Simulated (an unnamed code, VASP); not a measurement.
Cu3Au: VASP beside the unnamed code

```
Cu Au
1.0
     3.73512    0.00000    0.00000
     0.00000    3.73512    0.00000
     0.00000    0.00000    3.73512
Cu Au
3 1
Cartesian
  0.0000 1.8676 1.8676
  1.8676 0.0000 1.8676
  1.8676 1.8676 0.0000
  0.0000 0.0000 0.0000
```

Alike in both runs: functional r2SCAN; k mesh 12 × 12 × 12; occupations gaussian, width 0.1 eV; no spin polarisation.

The unnamed code relaxed the structure, and its values are those at the end. VASP's run is a single point on that final structure, the one shown.

```csv
,VASP,unnamed code
version,VASP 6.6.1,unnamed code
potentials or method,"VASP PAW PBE potentials, release 64 (Cu, Au)","scalar-relativistic, plane waves, PAW"
plane-wave cutoff (eV),660,500
valence electrons in the cell,44,76
```

```tsv
	VASP	unnamed code	unnamed code less VASP
gap on the k mesh at the Fermi level (eV)	none	none	-
pressure (GPa)	0.3	0.0	-0.27
```

VASP's potentials were made for PBE, not for r2SCAN. A gap of «none» marks a metal or a gap that the smearing closes. VASP's potentials hold 44 valence electrons a cell and the unnamed code's 76, so a difference there can come from the potentials and not from the codes.

Spin-orbit coupling is off throughout.

How long it took:

- unnamed code: 67 s of wall time on 4 threads of an Intel Xeon at 2.5 GHz (Skylake/Cascade Lake), started by `dft run input.yaml --threads 4 --pin off --max-ram 12288MiB --backend cpu --events-out ev --progress --plain --runs-dir out`.

Each run was timed once on a shared host, so it is rough. The unnamed code's time covers its whole relaxation, of 4 steps. The unnamed code was a development build.
